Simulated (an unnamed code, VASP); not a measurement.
# ZnO2: VASP beside the unnamed code

```
Zn O
1.0
     4.80686    0.29987    0.29987
     0.29987    4.80686    0.29987
     0.29987    0.29987    4.80686
Zn O
4 8
Direct
  0.00000 0.50000 0.50000
  0.50000 0.50000 0.00000
  0.50000 0.00000 0.50000
  0.00000 0.00000 0.00000
  0.41246 0.08754 0.91246
  0.08754 0.91246 0.41246
  0.91246 0.41246 0.08754
  0.58754 0.58754 0.58754
  0.41246 0.41246 0.41246
  0.08754 0.58754 0.91246
  0.91246 0.08754 0.58754
  0.58754 0.91246 0.08754
```

Alike in both runs: task single point; functional PBEsol; k mesh 6 × 6 × 6; occupations gaussian, width 0.05 eV; no spin polarisation.

```csv
,VASP,unnamed code
version,VASP 6.6.1,unnamed code
potentials or method,"VASP PAW PBE potentials, release 64 (Zn, O)","scalar-relativistic, plane waves, PAW"
plane-wave cutoff (eV),600,520
valence electrons in the cell,96,96
```

The unnamed code gave:

```
gap on the k mesh at the Fermi level (eV)                     : none
pressure (GPa)                                                : 11.0
traceless stress, the component that is largest in VASP (GPa) : -11.95
rms of the force components (eV/Å)                            : 0.827
```

What did VASP give for the same quantities?

gap on the k mesh at the Fermi level (eV): none; pressure (GPa): 12.2; traceless stress, the component that is largest in VASP (GPa): -12.04; rms of the force components (eV/Å): 0.923.

VASP's potentials were made for PBE, not for PBEsol. Atom by atom the forces differ by 0.104 eV/Å (rms over components). A gap of «none» marks a metal or a gap that the smearing closes. With one functional, cell and mesh, what is left measures potentials, basis and numerics.

Cost of the runs:

|  | VASP | unnamed code |
| --- | --- | --- |
| wall time | not given | 8.3 s |
| run on | 1 core | 4 threads |
| processor | virtual AMD Turin | Intel Xeon Platinum 8259CL (Skylake/Cascade Lake) |
| launch command | `mpirun -np 1 vasp_std > vasp.out` | `dft run input.yaml --threads 4 --pin off --max-ram 8192MiB --backend cpu --events-out ev --progress --plain --runs-dir out` |

Each time is that of a single run on a shared host, so it is rough. A run may also have computed things that aren't shown. The unnamed code was a development build. These times show the scale of the cost.
